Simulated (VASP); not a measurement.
A run of VASP 6.6.1:

The input INCAR:

```
ALGO     = Normal         # electronic algorithm
EDIFF    = 1E-6           # SCF threshold, eV
ENCUT    = 520            # plane-wave cutoff, eV
GGA      = PE             # functional
ISIF     = 2              # what is computed and relaxed
ISMEAR   = -1             # smearing method
ISYM     = 0            
LASPH    = True           # aspherical terms in the spheres
LCHARG   = False          # write CHGCAR
LREAL    = Auto         
LWAVE    = False          # write WAVECAR
NBANDS   = 66             # bands
NELM     = 80             # most SCF steps
PREC     = Accurate       # precision mode
SIGMA    = 0.05           # smearing width, eV
```

KPOINTS

```
Automatic mesh
0
Gamma
  1 1 1
  0.25 0.25 0.25
```

File POSCAR:

```
Si
1.0
    7.7190500000     -0.0443600000      0.0013740000
   -0.0443600000      7.7822710000      0.2647900000
    0.0013740000      0.2647900000      7.5276290000
Si
24
Direct
    0.9239363744      0.7725445441      0.1179078355
    0.1422867355      0.3225638852      0.8235139918
    0.1611575625      0.8231444191      0.8059707989
    0.4327144336      0.9041370115      0.3079835644
    0.8216533673      0.6248121846      0.6333653040
    0.2675487089      0.4221458807      0.1415794243
    0.4474723101      0.1559179044      0.5905264023
    0.7915456215      0.1247062923      0.0442078691
    0.0971796591      0.6032744546      0.3126688938
    0.5226242405      0.5624270102      0.6023422337
    0.5200996509      0.6173991399      0.1263574845
    0.6129288028      0.3667175727      0.3562709705
    0.2828543669      0.7312401250      0.5100517421
    0.6906225628      0.3960750688      0.0311473064
    0.0763405735      0.0397583826      0.0123568106
    0.1117263182      0.1692357492      0.5351248785
    0.9476611178      0.5344721196      0.9094843863
    0.8989388216      0.3987045962      0.4605714320
    0.6687362024      1.0048366669      0.7826575214
    0.7373878007      0.9458295025      0.3083651752
    0.4243762280      0.8791721622      0.9648865413
    0.2434227709      0.1330771719      0.2545587771
    0.8997032811      0.9243229878      0.5912340159
    0.4304421740      0.3420471861      0.8410118110
```

Potentials or basis: VASP PAW PBE potentials, release 64 (Si).

Run with:

```console
$ cat potpaw_PBE.64/Si/POTCAR > POTCAR
$ mpirun -np 1 vasp_std > vasp.out
```

Hardware: 1 thread of Intel Xeon 8259CL (shared host).

Question: How long does it take, and how much memory?

Answer: It took 110 s on 1 thread of Intel Xeon 8259CL, with other jobs on the host, peak memory 0.41 GiB. Counts: scf iterations 14, k points 1.
